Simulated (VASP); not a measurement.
## Eu: single point with PBEsol

Eu:

```xyz
1
Lattice="-1.5614 1.5614 1.5614 1.5614 -1.5614 1.5614 1.5614 1.5614 -1.5614" Properties=species:S:1:pos:R:3 pbc="T T T"
Eu    0.0000    0.0000    0.0000
```

| Quantity | Value |
| --- | --- |
| Program | VASP 6.6.1 |
| Task | single point |
| Functional | PBEsol |
| Potentials or basis | VASP PAW PBE potentials, release 64 (Eu) |
| Cutoff | 600 eV |
| k mesh | 18 × 18 × 18 |
| Occupations | gaussian, width 0.1 eV |
| Spin | no spin polarisation |

```
Pressure               : 14.1 GPa
Band gap on the k mesh : zero (an odd number of electrons rules out a gap without spin polarisation)
```

Levels at points of the mesh, in eV from the Fermi level:
```
           k point  band 7  band 8  band 9  band 10  band 11  band 12
(0.00, 0.00, 0.00)   -0.88   -0.88    0.40     0.40     0.40     0.80
(0.50, 0.00, 0.00)   -0.73   -0.46   -0.15     0.20     0.34     0.40
(0.50, 0.50, 0.50)   -0.62   -0.09   -0.09    -0.09     0.54     0.54
```

It took 110 s on 1 thread of Intel Xeon 8481C (shared host), peak memory 0.2 GiB.

Caveat: the cell stands under pressure; the PAW data sets were made with another functional, which shifts forces and pressure a little; spin-orbit coupling is left out, which moves the levels of the heavy elements; semilocal functionals describe open f shells poorly, which spoils levels, moments and volumes. Spin polarisation is off, so any magnetic state and its effect on volume and gap are missing.
